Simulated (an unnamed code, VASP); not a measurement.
**BaAs in VASP and in the unnamed code**

```
Ba As
1.0
     0.00000    3.44473    3.44473
     3.44473    0.00000    3.44473
     3.44473    3.44473    0.00000
Ba As
1 1
Direct
  0.00000 0.00000 0.00000
  0.25000 0.25000 0.25000
```

Alike in both runs: task single point; functional PBE; dispersion D4; k mesh 5 × 5 × 5; occupations methfessel-paxton of order 1, width 0.0317 eV; no spin polarisation.

```csv
,VASP,unnamed code
version,VASP 6.6.1,unnamed code
potentials or method,"VASP PAW PBE potentials, release 64 (Ba_sv, As_d)",PAW plane waves
plane-wave cutoff (eV),510,420
valence electrons in the cell,25,25
```

```csv
,VASP,unnamed code,unnamed code less VASP
gap on the k mesh at the Fermi level (eV),none,none,-
pressure (GPa),4.7,4.1,-0.56
```

A gap of «none» marks a metal or a gap that the smearing closes.

Neither program's run includes spin-orbit coupling.
